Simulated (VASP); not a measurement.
Input of a VASP 6.6.1 run:

Contents of INCAR:

```
SYSTEM = CsCl
ALGO = Normal
EDIFF = 1E-6
ENCUT = 500
GGA = CA
GGA_COMPAT = .FALSE.
ISIF = 2
ISMEAR = 0
LASPH = .TRUE.
LCHARG = .FALSE.
LREAL = .FALSE.
LWAVE = .FALSE.
NBANDS = 15
NELM = 120
PREC = Accurate
SIGMA = 0.1
```

KPOINTS

```
k-points
0
G
  2 2 2
  0 0 0
```

Contents of POSCAR:

```
CsCl
1.0
    0.0000000000      3.5065508129      3.5065508129
    3.5065508129      0.0000000000      3.5065508129
    3.5065508129      3.5065508129      0.0000000000
Cs Cl
1 1
Direct
    0.0000000000      0.0000000000      0.0000000000
    0.5000000000      0.5000000000      0.5000000000
```

Potentials or basis: VASP PAW LDA potentials, release 64 (Cs_sv, Cl).

Run with:

```sh
$ cat potpaw_LDA.64/Cs_sv/POTCAR potpaw_LDA.64/Cl/POTCAR > POTCAR
$ mpirun -np 1 vasp_std > vasp.out
```

Question: Estimate the pressure.

Answer: -1.6 GPa.

Question: What does it give for the band gap on the k mesh?

Answer: 4.46 eV, indirect (least direct gap 4.48 eV).

Caveat: the k points lie up to 0.78 Å⁻¹ apart; spin-orbit coupling is left out, which moves the levels of the heavy elements. A k mesh can miss the band edges.

Run time: the LDA single point behind this (2 atoms in its input) took 4.3 s (wall time) on one MPI rank of Intel Xeon 6975P-C (Granite Rapids). The host was shared, so the time is rough.
